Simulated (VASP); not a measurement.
HfV2, 6 atoms in the cell. It takes space group Fd-3m (No. 227, cubic). Conventional cell: a = 7.387 Å, b = 7.387 Å, c = 7.387 Å, α = 90.00°, β = 90.00°, γ = 90.00°. Within 4.0 Å of Hf (site symmetry -43m) lie 12 V at 3.06 Å and 4 Hf at 3.20 Å. V (site symmetry -3m) has 6 V at 2.61 Å and 6 Hf at 3.06 Å within 3.4 Å. 

- Program: VASP 6.6.1
- Task: single point
- Functional: LDA
- Potentials or basis: VASP PAW LDA potentials, release 64 (Hf_pv, V_sv)
- Cutoff: 500 eV
- k mesh: 6 × 6 × 6
- Occupations: fermi-dirac, width 0.05 eV
- Spin: collinear spin, ferromagnetic start
- Starting moments: [0.0, 0.0, 3.0, 3.0, 3.0, 3.0] μB
- Dipole correction: no
- Further INCAR settings: ALGO = Normal; EDIFF = 1e-06; NBANDS = 49

Potentials or basis: VASP PAW LDA potentials, release 64 (Hf_pv, V_sv).

Command:

```sh
$ cat potpaw_LDA.64/Hf_pv/POTCAR potpaw_LDA.64/V_sv/POTCAR > POTCAR
$ mpirun -np 1 vasp_std > vasp.out
```

Hardware: 1 thread of Intel Xeon 8481C, on a shared host.

**Question.** How long does it take, and how much memory?

**Answer.** Run time: 3.9 min on 1 thread of Intel Xeon 8481C, with other jobs on the host, peak memory 0.27 GiB. Counts: scf iterations 18, k points 16.
